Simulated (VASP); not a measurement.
# Ta2Te in VASP: single point with PBE

Aim: the single point of Ta2Te with PBE.

Everything below comes from runs of VASP 6.6.1. Logs are shortened: lines on timing, memory, paths and dates and some standing lists are left out, and cuts for length are marked.

## Step 1: The cell of the first run

The typed cell holds 3 atoms: a = 3.637 Å, b = 3.637 Å, c = 5.792 Å, α = 90.00°, β = 90.00°, γ = 120.00°.

## Step 2: Single point, PBE

Input file INCAR:

```
PREC     = Accurate       # precision mode
ENCUT    = 520            # plane-wave cutoff, eV
EDIFF    = 1E-6           # SCF threshold, eV
ISMEAR   = -1             # smearing method
SIGMA    = 0.1            # smearing width, eV
LREAL    = False          # projectors in reciprocal space
LASPH    = True           # aspherical terms in the spheres
NELM     = 100            # most SCF steps
ALGO     = Normal         # electronic algorithm
ISIF     = 2              # what is computed and relaxed
LWAVE    = False          # write WAVECAR
LCHARG   = True           # write CHGCAR
GGA      = PE             # functional
LELF     = True           # ELF
LVHAR    = True         
NBANDS   = 21             # bands
```

Input file KPOINTS:

```
Automatic mesh
0
Gamma
  11 11 6
```

Input file POSCAR:

```
Ta2Te
1.0
    3.6366060000      0.0000000000      0.0000000000
   -1.8183030000      3.1493960000      0.0000000000
    0.0000000000      0.0000000000      5.7915940000
Ta Te
2 1
Direct
    0.3333000000      0.6667000000      0.2520100000
    0.6667000000      0.3333000000      0.7479900000
    0.0000000000      0.0000000000      0.0000000000
```

Potentials or basis: VASP PAW PBE potentials, release 64 (Ta_pv, Te).

Run with:

```sh
cat potpaw_PBE.64/Ta_pv/POTCAR potpaw_PBE.64/Te/POTCAR > POTCAR
mpirun -np 1 vasp_std > vasp.out
```

OUTCAR:

```text
PREC = Accurate
   ENCUT = 520
   EDIFF = 1E-6
   ISMEAR = -1
   LREAL = False
   LASPH = True
   NELM = 100
   ISIF = 2
   GGA = PE

 ion  position               nearest neighbor table
   1  0.333  0.667  0.252-   3 2.56   3 2.56   3 2.56   2 3.56   2 3.56   2 3.56   2 3.60   2 3.60
                             2 3.60
   2  0.667  0.333  0.748-   3 2.56   3 2.56   3 2.56   1 3.56   1 3.56   1 3.56   1 3.60   1 3.60
                             1 3.60
   3  0.000  0.000  0.000-   1 2.56   2 2.56   2 2.56   1 2.56   2 2.56   1 2.56

  LATTYP: Found a hexagonal cell.
 ALAT       =     3.6366060000
 C/A-ratio  =     1.5925822044

  Lattice vectors:

 A1 = (   3.6366060000,   0.0000000000,   0.0000000000)
 A2 = (  -1.8183030000,   3.1493960000,   0.0000000000)
 A3 = (   0.0000000000,   0.0000000000,   5.7915940000)

Analysis of symmetry for initial positions (statically):
=====================================================================
 Subroutine PRICEL returns:
 Original cell was already a primitive cell.

 Routine SETGRP: Setting up the symmetry group for a
 hexagonal supercell.

 Subroutine GETGRP returns: Found  4 space group operations
 (whereof  4 operations were pure point group operations)
 out of a pool of 24 trial point group operations.

The static configuration has the point symmetry C_2h.

Analysis of symmetry for dynamics (positions and initial velocities):
=====================================================================
 Subroutine PRICEL returns:
 Original cell was already a primitive cell.

 Routine SETGRP: Setting up the symmetry group for a
 hexagonal supercell.

 Subroutine GETGRP returns: Found  4 space group operations
 (whereof  4 operations were pure point group operations)
 out of a pool of 24 trial point group operations.

The dynamic configuration has the point symmetry C_2h.

 Subroutine INISYM returns: Found  4 space group operations
 (whereof  4 operations are pure point group operations),
 and found     1 'primitive' translations

----------------------------------------------------------------------------------------

                                     Primitive cell

  volume of cell :      66.3318

  direct lattice vectors                    reciprocal lattice vectors
     3.636606000  0.000000000  0.000000000     0.274981672  0.158760600  0.000000000
    -1.818303000  3.149396000  0.000000000     0.000000000  0.317521201  0.000000000
     0.000000000  0.000000000  5.791594000     0.000000000  0.000000000  0.172664037

  length of vectors
     3.636606000  3.636608443  5.791594000     0.317521414  0.317521201  0.172664037

  position of ions in fractional coordinates (direct lattice)
     0.333300000  0.666700000  0.252010000
     0.666700000  0.333300000  0.747990000
     0.000000000  0.000000000  0.000000000

  ion indices of the primitive-cell ions
   primitive index   ion index
                 1           1
                 2           2
                 3           3

----------------------------------------------------------------------------------------

 KPOINTS: Automatic mesh

Automatic generation of k-mesh.
 Grid dimensions read from file:
 generate k-points for:   11   11    6

 Generating k-lattice:

  Cartesian coordinates                     Fractional coordinates (reciprocal lattice)
     0.024998334  0.014432782  0.000000000     0.090909091  0.000000000  0.000000000
     0.000000000  0.028865564  0.000000000     0.000000000  0.090909091  0.000000000
     0.000000000  0.000000000  0.028777339     0.000000000  0.000000000  0.166666667

  Length of vectors
     0.028865583  0.028865564  0.028777339

  Shift w.r.t. Gamma in fractional coordinates (k-lattice)
     0.000000000  0.000000000  0.000000000

 Subroutine IBZKPT returns following result:
 ===========================================

 Found    204 irreducible k-points:

 Following reciprocal coordinates:
            Coordinates               Weight
  0.000000  0.000000  0.000000      1.000000
  0.090909  0.000000  0.000000      4.000000
 -0.090909  0.090909  0.000000      2.000000
  0.181818 -0.000000  0.000000      4.000000
 -0.181818  0.181818  0.000000      2.000000
  0.272727  0.000000  0.000000      4.000000
[... 16 lines left out ...]
  0.454545  0.090909  0.000000      4.000000
  0.454545  0.454545  0.000000      2.000000
 [... further k-points ...]
   k-points           NKPTS =    204   k-points in BZ     NKDIM =    204   number of bands    NBANDS=     21
   number of dos      NEDOS =    301   number of ions     NIONS =      3
   total plane-waves  NPLWV =  37632
   dimension x,y,z NGX =    28 NGY =   28 NGZ =   48
   dimension x,y,z NGXF=    56 NGYF=   56 NGZF=   96
   ions per type =               2   1
   NGX,Y,Z   is equivalent  to a cutoff of  12.80, 12.80, 13.78 a.u.
   NGXF,Y,Z  is equivalent  to a cutoff of  25.60, 25.60, 27.56 a.u.
 SYSTEM =  unknown system
   PREC   = accura    normal or accurate (medium, high low for compatibility)
   ISTART =      0    job   : 0-new  1-cont  2-samecut
   ICHARG =      2    charge: 1-file 2-atom 10-const
   ISPIN  =      1    spin polarized calculation?
   LNONCOLLINEAR =      F non collinear calculations
   LSORBIT =      F    spin-orbit coupling
   LASPH  =      T    aspherical Exc in radial PAW
   ENCUT  =  520.0 eV  38.22 Ry    6.18 a.u.   6.76  6.76 10.77*2*pi/ulx,y,z
   NELM   =    100;   NELMIN=  2; NELMDL= -5     # of ELM steps
   EDIFF  = 0.1E-05   stopping-criterion for ELM
   LREAL  =      F    real-space projection
   EDIFFG = 0.1E-04   stopping-criterion for IOM
   NSW    =      0    number of steps for IOM
   IBRION =     -1    ionic relax: 0-MD 1-quasi-New 2-CG
   NFREE  =      0    steps in history (QN), initial steepest desc. (CG)
   ISIF   =      2    stress and relaxation
   ISYM   =      2    0-nonsym 1-usesym 2-fastsym
   POTIM  = 0.5000    time-step for ionic-motion
   TEBEG  =    0.0;   TEEND  =   0.0 temperature during run
   PSTRESS=    0.0 pullay stress
   NELECT =      28.0000    total number of electrons
   NUPDOWN=      -1.0000    fix difference up-down
   EMIN   =  10.00;   EMAX   =-10.00  energy-range for DOS
   EFERMI =   0.00;   METHOD = LEGACY
   ISMEAR =    -1;   SIGMA  =   0.10  broadening in eV -4-tet -1-fermi 0-gaus
   EFERMI_NEDOS =   21; number of points for ismear=-14 and -15
   IALGO  =     38    algorithm
   IMIX   =      4    mixing-type and parameters
     AMIX     =   0.40;   BMIX     =  1.00
     AMIX_MAG =   1.60;   BMIX_MAG =  1.00
  volume/ion in A,a.u.               =      22.11       149.21
  Fermi-wavevector in a.u.,A,eV,Ry     =   1.228062  2.320701 20.519440  1.508136
  Thomas-Fermi vector in A             =   2.363002
   LORBIT       =      0    0 simple, 1 ext, 2 COOP (PROOUT), +10 PAW based schemes
   GGA     = PE    functional components
   LHFCALC =     F    Hartree Fock is set to
   AEXX    =    0.0000 exact exchange contribution
   IVDW    =     0    specifies the selected vdW correction
   LEPSILON=     F    determine dielectric tensor
   LRPA    =     F    only Hartree local field effects (RPA)
 non-spin polarized calculation
  energy-cutoff  :      520.00
  volume of cell :       66.33
 maximum number of plane-waves:      1804
   NGX = 13   NGY = 13   NGZ = 21

 number of electron      28.0000002 magnetization

 Free energy of the ion-electron system (eV)
  ---------------------------------------------------
  ext. energy  EPLUGINS =         0.00000000
  ---------------------------------------------------
  free energy    TOTEN  =       -22.19632371 eV

  energy without entropy =      -22.10831685  energy(sigma->0) =      -22.15232028

 E-fermi :   7.3010     XC(G=0): -11.2621

 val. band max:        7.3007293357   @ k =  -0.1818   0.3636   0.0000
 cond. band min:       7.3059459816   @ k =  -0.0909   0.0909   0.5000
 fundamental gap:      0.0052166459
 Fermi energy:         7.3009900275

 k-point     1 :       0.0000    0.0000    0.0000
  band No.  band energies     occupation
      1     -28.0698      2.00000
      2     -27.9052      2.00000
      3     -27.9051      2.00000
      4     -27.8949      2.00000
      5     -27.8948      2.00000
      6     -27.8769      2.00000
[... 13 lines left out ...]
     20      12.0769      0.00000
     21      13.2426      0.00000

 k-point     2 :       0.0909    0.0000    0.0000
  band No.  band energies     occupation
      1     -28.0651      2.00000
      2     -27.9194      2.00000
      3     -27.9120      2.00000
      4     -27.9012      2.00000
      5     -27.8926      2.00000
      6     -27.8772      2.00000
[... 13 lines left out ...]
     20      12.0525      0.00000
     21      13.1225      0.00000

 k-point     3 :      -0.0909    0.0909    0.0000
  band No.  band energies     occupation
      1     -28.0651      2.00000
      2     -27.9195      2.00000
      3     -27.9120      2.00000
      4     -27.9013      2.00000
      5     -27.8925      2.00000
      6     -27.8772      2.00000
[... 13 lines left out ...]
     20      12.0530      0.00000
     21      13.1214      0.00000

 k-point     4 :       0.1818   -0.0000    0.0000
  band No.  band energies     occupation
      1     -28.0520      2.00000
      2     -27.9514      2.00000
      3     -27.9252      2.00000
      4     -27.9232      2.00000
      5     -27.8918      2.00000
      6     -27.8799      2.00000
[... 13 lines left out ...]
     20      11.6960      0.00000
     21      12.7047      0.00000

 k-point     5 :      -0.1818    0.1818    0.0000
  band No.  band energies     occupation
      1     -28.0520      2.00000
      2     -27.9514      2.00000
      3     -27.9252      2.00000
      4     -27.9232      2.00000
      5     -27.8917      2.00000
      6     -27.8799      2.00000
[... 13 lines left out ...]
     20      11.6967      0.00000
     21      12.7039      0.00000

 k-point     6 :       0.2727    0.0000    0.0000
  band No.  band energies     occupation
      1     -28.0354      2.00000
      2     -27.9876      2.00000
      3     -27.9536      2.00000
      4     -27.9396      2.00000
      5     -27.8936      2.00000
      6     -27.8864      2.00000
[... 13 lines left out ...]
     20      11.1619      0.00000
     21      11.9827      0.00000

 k-point     7 :      -0.2727    0.2727    0.0000
  band No.  band energies     occupation
      1     -28.0354      2.00000
      2     -27.9876      2.00000
      3     -27.9536      2.00000
      4     -27.9396      2.00000
      5     -27.8936      2.00000
      6     -27.8864      2.00000
[... 13 lines left out ...]
     20      11.1623      0.00000
     21      11.9822      0.00000
[... 291 lines left out ...]
      1     -28.0422      2.00000
      2     -28.0048      2.00000
      3     -27.9795      2.00000
      4     -27.9581      2.00000
      5     -27.9069      2.00000
      6     -27.9009      2.00000
[... 13 lines left out ...]
     20      10.1300      0.00000
     21      10.9418      0.00000

 k-point    21 :      -0.0909    0.4545    0.0000
  band No.  band energies     occupation
      1     -28.0422      2.00000
      2     -28.0048      2.00000
      3     -27.9796      2.00000
      4     -27.9580      2.00000
      5     -27.9068      2.00000
      6     -27.9009      2.00000
[... 13 lines left out ...]
     20      10.1299      0.00000
     21      10.9413      0.00000

 k-point    22 :      -0.4545    0.3636    0.0000
  band No.  band energies     occupation
      1     -28.0422      2.00000
      2     -28.0050      2.00000
      3     -27.9795      2.00000
      4     -27.9580      2.00000
      5     -27.9068      2.00000
      6     -27.9008      2.00000
[... 13 lines left out ...]
     20      10.1298      0.00000
     21      10.9410      0.00000

 k-point    23 :       0.4545    0.0909    0.0000
  band No.  band energies     occupation
      1     -28.0504      2.00000
      2     -28.0089      2.00000
      3     -27.9742      2.00000
      4     -27.9639      2.00000
      5     -27.9087      2.00000
      6     -27.9057      2.00000
[... 13 lines left out ...]
     20       9.7661      0.00000
     21      10.5511      0.00000

 k-point    24 :       0.4545    0.4545    0.0000
  band No.  band energies     occupation
      1     -28.0504      2.00000
      2     -28.0090      2.00000
      3     -27.9743      2.00000
      4     -27.9638      2.00000
      5     -27.9087      2.00000
      6     -27.9057      2.00000
[... 13 lines left out ...]
     20       9.7661      0.00000
     21      10.5512      0.00000

 [... further k-points ...]

------------------------ aborting loop because EDIFF is reached ----------------------------------------

  FORCE on cell =-STRESS in cart. coord.  units (eV):
  Direction    XX          YY          ZZ          XY          YZ          ZX
  --------------------------------------------------------------------------------------
  -------------------------------------------------------------------------------------
  Total        7.5797657      7.5738466      2.0912645     -0.0051378     -0.0031475      0.0054516
  in kB      183.0816130    182.9386438     50.5123904     -0.1240988     -0.0760249      0.1316788
  external PRESSURE =     138.8442157 kB  Pullay stress =       0.0000000 kB

 VOLUME and BASIS-vectors are now :
 -----------------------------------------------------------------------------
  energy-cutoff  :      520.00
  volume of cell :       66.33
      direct lattice vectors                 reciprocal lattice vectors
     3.636606000  0.000000000  0.000000000     0.274981672  0.158760600  0.000000000
    -1.818303000  3.149396000  0.000000000     0.000000000  0.317521201  0.000000000
     0.000000000  0.000000000  5.791594000     0.000000000  0.000000000  0.172664037

 POSITION                                       TOTAL-FORCE (eV/Angst)
 -----------------------------------------------------------------------------------
     -0.00018      2.09970      1.45954         0.001939     -0.001119      4.639158
      1.81848      1.04969      4.33205        -0.001939      0.001119     -4.639158
      0.00000      0.00000      0.00000         0.000000      0.000000      0.000000
 -----------------------------------------------------------------------------------
    total drift:                                0.000000      0.000000     -0.000000

  FREE ENERGIE OF THE ION-ELECTRON SYSTEM (eV)
  ---------------------------------------------------
  free  energy   TOTEN  =       -22.1963237112 eV

  energy  without entropy=      -22.1083168525  energy(sigma->0) =      -22.15232028
```

It took 4.8 min on 1 thread of AMD EPYC 7R43 (Zen 3), shared host; peak memory 0.35 GiB.

Results:

```yaml
Free_energy: -22.1963 eV
Pressure: 13.9 GPa
Largest_force: 4.639 eV/Å
Band_gap_on_the_k_mesh: zero (bands 14 and 15 overlap by 1.66 eV)
```

Forces on the atoms (eV/Å):
```
Ta   0.002 -0.001  4.639
Ta  -0.002  0.001 -4.639
Te   0.000  0.000  0.000
```

Caveat: the stress differs along the axes, from 5 to 18 GPa; spin-orbit coupling is left out, which moves the levels of the heavy elements; forces of over 1 eV/Å act on the atoms, so gaps and moduli don't describe the material at rest.
